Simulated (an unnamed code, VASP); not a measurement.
Two plane-wave programs on B9H2N9

File INCAR:

```
PREC = Accurate
ENCUT = 520
EDIFF = 1E-6
ISMEAR = 0
SIGMA = 0.02
LREAL = Auto
LASPH = T
NELM = 100
ALGO = Normal
ISIF = 2
LWAVE = F
LCHARG = F
IBRION = 2
NSW = 80
EDIFFG = -0.03
```

KPOINTS

```
Automatic mesh
0
Gamma
  2 2 1
```

File POSCAR:

```
B9H2N9
1.0
    7.5300000000      0.0000000000      0.0000000000
   -3.7650000000      6.5211710000      0.0000000000
    0.0000000000      0.0000000000     12.0000000000
B N H
9 9 2
Direct
    0.0000000000      0.0000000000      0.0833333000
    0.0000000000      0.3333333000      0.0833333000
    0.0000000000      0.6666667000      0.0833333000
    0.3333333000      0.0000000000      0.0833333000
    0.3333333000      0.3333333000      0.0833333000
    0.3333333000      0.6666667000      0.0833333000
    0.6666667000      0.0000000000      0.0833333000
    0.6666667000      0.3333333000      0.0833333000
    0.6666667000      0.6666667000      0.0833333000
    0.2222222000      0.1111111000      0.0833333000
    0.2222222000      0.4444444000      0.0833333000
    0.2222222000      0.7777778000      0.0833333000
    0.5555556000      0.1111111000      0.0833333000
    0.5555556000      0.4444444000      0.0833333000
    0.5555556000      0.7777778000      0.0833333000
    0.8888889000      0.1111111000      0.0833333000
    0.8888889000      0.4444444000      0.0833333000
    0.8888889000      0.7777778000      0.0833333000
    0.5482611000      0.4384533000      0.2050000000
    0.4800488000      0.3192572000      0.2050000000
```

Input for the unnamed code:

```yaml
crystal:
  lattice:
    - [7.53, 0.0, 0.0]
    - [-3.765, 6.521171, 0.0]
    - [0.0, 0.0, 12.0]
  atoms:
    - { symbol: B, position: [0.0, 0.0, 0.0833333] }
    - { symbol: "N", position: [0.2222222, 0.1111111, 0.0833333] }
    - { symbol: B, position: [0.0, 0.3333333, 0.0833333] }
    - { symbol: "N", position: [0.2222222, 0.4444444, 0.0833333] }
    - { symbol: B, position: [0.0, 0.6666667, 0.0833333] }
    - { symbol: "N", position: [0.2222222, 0.7777778, 0.0833333] }
    - { symbol: B, position: [0.3333333, 0.0, 0.0833333] }
    - { symbol: "N", position: [0.5555556, 0.1111111, 0.0833333] }
    - { symbol: B, position: [0.3333333, 0.3333333, 0.0833333] }
    - { symbol: "N", position: [0.5555556, 0.4444444, 0.0833333] }
    - { symbol: B, position: [0.3333333, 0.6666667, 0.0833333] }
    - { symbol: "N", position: [0.5555556, 0.7777778, 0.0833333] }
    - { symbol: B, position: [0.6666667, 0.0, 0.0833333] }
    - { symbol: "N", position: [0.8888889, 0.1111111, 0.0833333] }
    - { symbol: B, position: [0.6666667, 0.3333333, 0.0833333] }
    - { symbol: "N", position: [0.8888889, 0.4444444, 0.0833333] }
    - { symbol: B, position: [0.6666667, 0.6666667, 0.0833333] }
    - { symbol: "N", position: [0.8888889, 0.7777778, 0.0833333] }
    - { symbol: H, position: [0.5482611, 0.4384533, 0.205] }
    - { symbol: H, position: [0.4800488, 0.3192572, 0.205] }
basis:
  ecutwfc: 420.0
kpoints:
  mp_grid: { grid: [2, 2, 1] }
hamiltonian:
  xc: lda
scf:
  occupations: { method: gaussian, width: 0.02 }
  lower_state_search: "off"
relax:
  f_tol: 0.03
  max_steps: 60
  adjacent_minimum: "off"
output:
  write_density: true
  write_potential: true
  elf: true
  volumetric_format: npy
```

Alike in both runs: task relaxation of the atoms; functional LDA; k mesh 2 × 2 × 1; occupations gaussian, width 0.02 eV; no spin polarisation.

```csv
,VASP,unnamed code
version,VASP 6.6.1,unnamed code
potentials or method,"VASP PAW LDA potentials, release 64 (B, N, H), cutoff 520 eV","scalar-relativistic, plane waves, PAW"
valence electrons in the cell,74,74
```

|  | VASP | unnamed code | unnamed code less VASP |
| --- | --- | --- | --- |
| gap on the k mesh at the Fermi level, each at its own relaxed structure (eV) | 4.53 | 4.53 | +0.007 |

LDA's correlation is that of Perdew and Zunger in VASP and of Perdew and Wang (1992) in the unnamed code. The unnamed code's warnings: xc potential rough in thin density.

The k mesh is coarse, so the values compare programs but aren't converged.

Run times:

|  | unnamed code | VASP |
| --- | --- | --- |
| wall time | 82 s | not given |
| run on | 1 thread | 1 core |
| processor | Arm Neoverse V1 | Intel Xeon Platinum 8559C (Emerald Rapids) |
| launch command | `dft run input.yaml --threads 1 --pin off --max-ram 3072MiB --backend cpu --events-out ev --progress --plain --runs-dir out` | `mpirun -np 1 vasp_std > vasp.out` |

Each run was timed once on a host shared with other jobs, which can slow it. The unnamed code's time covers its whole relaxation, of 12 steps. The unnamed code was a development build.
